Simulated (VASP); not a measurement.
A run of VASP 6.6.1 is set up as follows.

The input POSCAR:

```
HfTeSe
1.0
    3.7497129593      0.0000000000      0.0000000000
   -1.8748564797      3.2473466796      0.0000000000
    0.0000000000      0.0000000000     32.0000000000
Hf Se Te
1 1 1
Direct
    0.0000000000      0.0000000000      0.5038801231
    0.3333333333      0.6666666667      0.5531822415
    0.3333333333      0.6666666667      0.4429376354
```

File INCAR.step1:

```
PREC = Accurate
ENCUT = 520
ISMEAR = 0
SIGMA = 0.01
LREAL = False
LASPH = True
NELM = 100
LDIPOL = True
IDIPOL = 3
DIPOL = 0.5 0.5 0.500
NBANDS = 18
GGA = PE
ALGO = Normal
EDIFF = 1E-4
LWAVE = True
LCHARG = False
```

INCAR.step2

```
PREC = Accurate
ENCUT = 520
EDIFF = 1E-7
ISMEAR = 0
SIGMA = 0.01
LREAL = False
LASPH = True
NELM = 100
ALGO = Normal
ISIF = 2
LWAVE = False
LCHARG = True
LDIPOL = True
IDIPOL = 3
DIPOL = 0.5 0.5 0.500
METAGGA = R2SCAN
LMIXTAU = True
LELF = True
LVHAR = True
LVACPOTAV = True
NBANDS = 18
ISTART = 1
```

File KPOINTS:

```
regular mesh
0
Gamma
  12 12 1
```

Potentials or basis: VASP PAW PBE potentials, release 64 (Hf_pv, Se, Te).

The run is started by

```sh
$ cat potpaw_PBE.64/Hf_pv/POTCAR potpaw_PBE.64/Se/POTCAR potpaw_PBE.64/Te/POTCAR > POTCAR
$ cp INCAR.step1 INCAR
$ mpirun -np 1 vasp_std > vasp.out
$ cp INCAR.step2 INCAR
$ mpirun -np 1 vasp_std > vasp.out
```

Q: Predict the largest force.

A: 0.231 eV/Å.

Q: Predict the ionisation potential of the upper face.

A: 5.61 eV.

Q: Estimate the band gap on the k mesh.

A: 0.45 eV, indirect (least direct gap 0.99 eV).

Forces on the atoms (eV/Å):
```
Hf   0.000  0.000 -0.059
Se   0.000  0.000 -0.173
Te   0.000  0.000  0.231
```

Caveat: the PAW data sets were made with another functional, which shifts forces and pressure a little; spin-orbit coupling is left out, which moves the levels of the heavy elements.

Run time: the r2SCAN single point behind this (3 atoms in its input) took 16 min (wall time) on one MPI rank of Intel Xeon Platinum 8488C (Sapphire Rapids). The host was shared with other jobs.
